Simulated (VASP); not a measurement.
# TiAl16N16 (a cell with a defect) in VASP: notebook, part 2 of 2

VASP 6.6.1.

### 3 Single point, LDA

File INCAR:

```
ALGO = Normal ; EDIFF = 1E-6
ENCUT = 520 ; GGA = CA
GGA_COMPAT = False ; ISIF = 2
ISMEAR = -1 ; LASPH = True
LCHARG = False ; LREAL = Auto
LWAVE = False ; NBANDS = 92
NELM = 120 ; PREC = Accurate
SIGMA = 0.01
```

File KPOINTS:

```
Automatic mesh
0
Gamma
  1 1 1
  0.25 0.25 0.25
```

File POSCAR:

```
TiAl16N16
1.0
    6.2595139100      0.0000000600      0.0000000000
   -3.1297570100      5.4208980300      0.0000000000
    0.0000000000      0.0000000000     10.0348065900
Al N Ti
16 16 1
Direct
    0.3598534800      0.1740769500      0.2347079200
    0.1628072800      0.3284925400      0.5071658800
    0.3284765900      0.1652843700      0.7501713100
    0.1633481400      0.3324155700      1.0030021400
    0.3344879600      0.6655834700      0.2569998300
    0.1744603800      0.8241718400      0.5081539700
    0.3349416400      0.6652520600      0.7554549700
    0.1674917400      0.8325423600      1.0000168700
    0.8105617700      0.1887594100      0.2488988000
    0.6627126400      0.3360672800      0.5036846400
    0.8337617000      0.1666038700      0.7501057900
    0.6651663100      0.3349597900      0.9805240100
    0.8252486700      0.6399780400      0.2351896800
    0.6714743800      0.8369270200      0.5074703600
    0.8347777700      0.6709200600      0.7502402300
    0.6685216400      0.8372770600      1.0029985200
    0.3467958800      0.1690209800      0.4337164600
    0.1606495400      0.3264991500      0.1944108000
    0.3251331800      0.1652098800      0.9392080500
    0.1672948200      0.3345385800      0.6946972000
    0.3365086100      0.6634114100      0.4453484400
    0.1698071200      0.8293778800      0.1901666500
    0.3339467300      0.6672868100      0.9448697800
    0.1700863600      0.8297242400      0.6948764400
    0.8188205300      0.1816461400      0.4383188900
    0.6643235000      0.3356142300      0.1649845900
    0.8334138800      0.1675399200      0.9390891100
    0.6657115200      0.3332194600      0.6963376600
    0.8284495500      0.6513711100      0.4332729100
    0.6737886300      0.8405781600      0.1942687700
    0.8349798400      0.6745851200      0.9392280700
    0.6662035900      0.8328580300      0.6950098900
    0.0006285700     -0.0005536400      0.3477612700
```

Potentials or basis: VASP PAW LDA potentials, release 64 (Al, N, Ti_sv).

Run with:

```console
$ cat potpaw_LDA.64/Al/POTCAR potpaw_LDA.64/N/POTCAR potpaw_LDA.64/Ti_sv/POTCAR > POTCAR
$ mpirun -np 1 vasp_std > vasp.out
```

OUTCAR:

```text
EDIFF = 1E-6
   ENCUT = 520
   GGA = CA
   ISIF = 2
   ISMEAR = -1
   LASPH = True
   LREAL = Auto
   NELM = 120
   PREC = Accurate

 ion  position               nearest neighbor table
   1  0.360  0.174  0.235-  26 1.79  22 1.92  18 1.95  17 2.00  33 2.25   9 2.78  13 2.91   8 3.00
                             4 3.02  12 3.04   5 3.11  10 3.16   5 3.17   2 3.34   6 3.34  13 3.34
   2  0.163  0.328  0.507-  20 1.88  21 1.92  25 1.99  17 2.00  33 2.40   3 3.02  11 3.02   6 3.07
                            14 3.08   7 3.09   5 3.11  10 3.11  10 3.15  14 3.18   6 3.19   9 3.23
   3  0.328  0.165  0.750-  20 1.88  19 1.90  24 1.90  28 1.91  12 2.95   2 3.02   6 3.05  10 3.07
                             8 3.09  15 3.09  11 3.10   7 3.11   4 3.11   7 3.15  11 3.16  15 3.17
   4  0.163  0.332  0.003-  19 1.89  27 1.90  23 1.91  18 1.92   1 3.02   7 3.07  16 3.10  11 3.10
                             3 3.11   8 3.12   5 3.12   9 3.13  12 3.13  12 3.14   8 3.14  16 3.16
   5  0.334  0.666  0.257-  21 1.89  22 1.90  18 1.94  30 1.94   6 3.06   2 3.11  14 3.11   1 3.11
                            13 3.12   4 3.12  16 3.13   9 3.14   9 3.14   8 3.15  13 3.16   1 3.17
   6  0.174  0.824  0.508-  21 1.86  24 1.87  17 2.01  29 2.02  33 2.48   7 3.03  15 3.05   3 3.05
                             5 3.06   2 3.07  14 3.07  10 3.13  10 3.13  14 3.19   2 3.19  13 3.33
   7  0.335  0.665  0.755-  24 1.89  20 1.89  32 1.90  23 1.90   6 3.03   8 3.05   4 3.07  16 3.07
                            14 3.09   2 3.09   3 3.11  15 3.11  11 3.13  11 3.13  15 3.15   3 3.15
   8  0.167  0.833  0.000-  23 1.88  31 1.90  19 1.90  22 1.91   1 3.00  13 3.00   7 3.05  15 3.09
                             3 3.09   4 3.12  16 3.12  12 3.14  12 3.14  16 3.14   4 3.14   5 3.15
   9  0.811  0.189  0.249-  26 1.80  25 1.90  30 1.98  18 1.99  33 2.28   1 2.78  13 2.78  10 3.02
                            12 3.12  16 3.12   4 3.13   5 3.14   5 3.14   2 3.23  14 3.23
  10  0.663  0.336  0.504-  25 1.81  29 1.85  17 1.85  28 1.93   9 3.02   3 3.07  15 3.07  11 3.09
                             2 3.11  14 3.11   6 3.13   6 3.13  14 3.15   2 3.15  13 3.16   1 3.16
  11  0.834  0.167  0.750-  20 1.89  32 1.89  28 1.89  27 1.90  12 2.95  14 3.02   2 3.02  10 3.09
                             3 3.10  16 3.10   4 3.10  15 3.11   7 3.13   7 3.13  15 3.15   3 3.16
  12  0.665  0.335  0.981-  26 1.85  27 1.87  31 1.89  19 1.89  15 2.94   3 2.95  11 2.95   1 3.04
                            13 3.04   9 3.12  16 3.13   4 3.13   8 3.14   8 3.14   4 3.14  16 3.14
  13  0.825  0.640  0.235-  26 1.79  22 1.92  30 1.96  29 1.99  33 2.25   9 2.78   1 2.91   8 3.00
                            16 3.02  12 3.04   5 3.12  10 3.16   5 3.16   6 3.33  14 3.33   1 3.34
[... 246 lines left out ...]
  ext. energy  EPLUGINS =         0.00000000
  ---------------------------------------------------
  free energy    TOTEN  =      -265.23403012 eV

  energy without entropy =     -265.23348403  energy(sigma->0) =     -265.23375707

 E-fermi :  10.2950     XC(G=0): -11.4263

 val. band max:       10.2386465163   @ k =  -0.2500   0.5000   0.2500
 cond. band min:      10.3452549406   @ k =  -0.2500   0.5000   0.2500
 fundamental gap:      0.1066084243
 Fermi energy:        10.2950145860

 k-point     1 :       0.2500    0.2500    0.2500
  band No.  band energies     occupation
      1     -45.2061      2.00000
      2     -22.2663      2.00000
      3     -22.2242      2.00000
      4     -22.1194      2.00000
      5      -8.4265      2.00000
      6      -7.9762      2.00000
[... 499 lines left out ...]
     81      12.8265      0.00000
     82      12.8865      0.00000
 [bands above 82 left out]

------------------------ aborting loop because EDIFF is reached ----------------------------------------

  FORCE on cell =-STRESS in cart. coord.  units (eV):
  Direction    XX          YY          ZZ          XY          YZ          ZX
  --------------------------------------------------------------------------------------
  -------------------------------------------------------------------------------------
  Total        0.6253845     -1.5098116      0.6030143     -1.8600668      0.0612961     -0.1436762
  in kB        2.9426382     -7.1041558      2.8373788     -8.7522208      0.2884182     -0.6760433
  external PRESSURE =      -0.4413796 kB  Pullay stress =       0.0000000 kB

 VOLUME and BASIS-vectors are now :
 -----------------------------------------------------------------------------
  energy-cutoff  :      520.00
  volume of cell :      340.50
      direct lattice vectors                 reciprocal lattice vectors
     6.259513910  0.000000060  0.000000000     0.159756813  0.092235641  0.000000000
    -3.129757010  5.420898030  0.000000000    -0.000000002  0.184471279  0.000000000
     0.000000000  0.000000000 10.034806590     0.000000000  0.000000000  0.099653141

 POSITION                                       TOTAL-FORCE (eV/Angst)
 -----------------------------------------------------------------------------------
      1.70769      0.94365      2.35525        -0.049010      0.407158      0.303918
     -0.00901      1.78072      5.08931         0.069377      0.367485      0.050810
      1.53880      0.89599      7.52782         0.180957     -0.159495      0.017295
     -0.01790      1.80199      0.03013        -0.117947      0.059391      0.082143
      0.01062      3.60806      2.57894         0.396383     -0.223812      0.044470
     -1.48742      4.46775      5.09923        -0.624518      0.368059     -0.190586
[... 25 lines left out ...]
      1.56347      4.51484      6.97429        -0.130603      0.036514     -0.109484
     -3.12409      5.41790      3.48972        -0.653054      0.325960      0.065212
 -----------------------------------------------------------------------------------
    total drift:                                0.002429     -0.003860     -0.008268

  FREE ENERGIE OF THE ION-ELECTRON SYSTEM (eV)
  ---------------------------------------------------
  free  energy   TOTEN  =      -265.2340301194 eV

  energy  without entropy=     -265.2334840294  energy(sigma->0) =     -265.23375707
```

OSZICAR:

```text
N       E                     dE             d eps       ncg     rms          rms(c)
DAV:   1     0.793016022717E+03    0.79302E+03   -0.65528E+04  1104   0.142E+03
DAV:   2    -0.206167341595E+03   -0.99918E+03   -0.95930E+03  1312   0.312E+02
DAV:   3    -0.299052017219E+03   -0.92885E+02   -0.91895E+02  1400   0.101E+02
DAV:   4    -0.303123487478E+03   -0.40715E+01   -0.40530E+01  1688   0.195E+01
DAV:   5    -0.303194443639E+03   -0.70956E-01   -0.70881E-01  1424   0.238E+00    0.368E+01
DAV:   6    -0.266445939139E+03    0.36749E+02   -0.16709E+02  1248   0.358E+01    0.148E+01
DAV:   7    -0.266009036426E+03    0.43690E+00   -0.10233E+01  1472   0.120E+01    0.105E+01
DAV:   8    -0.265689218268E+03    0.31982E+00   -0.61435E+00  1560   0.881E+00    0.634E+00
DAV:   9    -0.265264886330E+03    0.42433E+00   -0.24930E+00  1520   0.553E+00    0.148E+00
DAV:  10    -0.265236608269E+03    0.28278E-01   -0.18603E-01  1344   0.119E+00    0.652E-01
DAV:  11    -0.265234478610E+03    0.21297E-02   -0.21340E-02  1400   0.441E-01    0.408E-01
DAV:  12    -0.265234224829E+03    0.25378E-03   -0.35473E-03  1440   0.233E-01    0.163E-01
DAV:  13    -0.265234039948E+03    0.18488E-03   -0.13757E-03  1376   0.155E-01    0.539E-02
DAV:  14    -0.265234040353E+03   -0.40504E-06   -0.32260E-04  1384   0.680E-02    0.339E-02
DAV:  15    -0.265234031082E+03    0.92713E-05   -0.79332E-05  1344   0.291E-02    0.126E-02
DAV:  16    -0.265234030119E+03    0.96263E-06   -0.96943E-06  1440   0.113E-02
   1 F= -.26523403E+03 E0= -.26523376E+03  d E =-.546090E-03
```

Wall time 12 min (1 thread of Intel Xeon 8481C, shared host); peak memory 0.41 GiB.

What came out:

```yaml
Free_energy: -265.2340 eV
Pressure: 0.0 GPa
Largest_force: 0.962 eV/Å
Band_gap_on_the_k_mesh: 0.11 eV
```

Forces in eV/Å, atoms in the order of the input:
```
Al  -0.049  0.407  0.304
Al   0.069  0.367  0.051
Al   0.181 -0.159  0.017
Al  -0.118  0.059  0.082
Al   0.396 -0.224  0.044
Al  -0.625  0.368 -0.191
Al   0.043  0.000  0.008
Al  -0.133  0.080 -0.144
Al   0.563 -0.284 -0.408
Al  -0.314  0.159 -0.042
Al   0.075 -0.056  0.099
Al  -0.096  0.040  0.050
Al  -0.386 -0.185  0.266
Al  -0.290 -0.220  0.030
Al   0.203 -0.085  0.015
Al  -0.116  0.087  0.058
N    0.440  0.044 -0.015
N   -0.056  0.109 -0.027
N    0.215 -0.071  0.047
N   -0.091  0.058 -0.086
N    0.251 -0.150 -0.060
N   -0.383  0.238  0.178
N    0.118 -0.103 -0.022
N   -0.221  0.120  0.036
N    0.785 -0.495 -0.251
N    0.024  0.007  0.104
N    0.167 -0.115 -0.143
N   -0.175  0.144  0.004
N    0.237 -0.307  0.001
N   -0.088 -0.078 -0.006
N    0.155 -0.119  0.045
N   -0.131  0.037 -0.109
Ti  -0.653  0.326  0.065
```

Stress tensor (GPa, compression positive):
```
 0.29 -0.88 -0.07
-0.88 -0.71  0.03
-0.07  0.03  0.28
```

Caveat: the k points lie up to 0.58 Å⁻¹ apart.
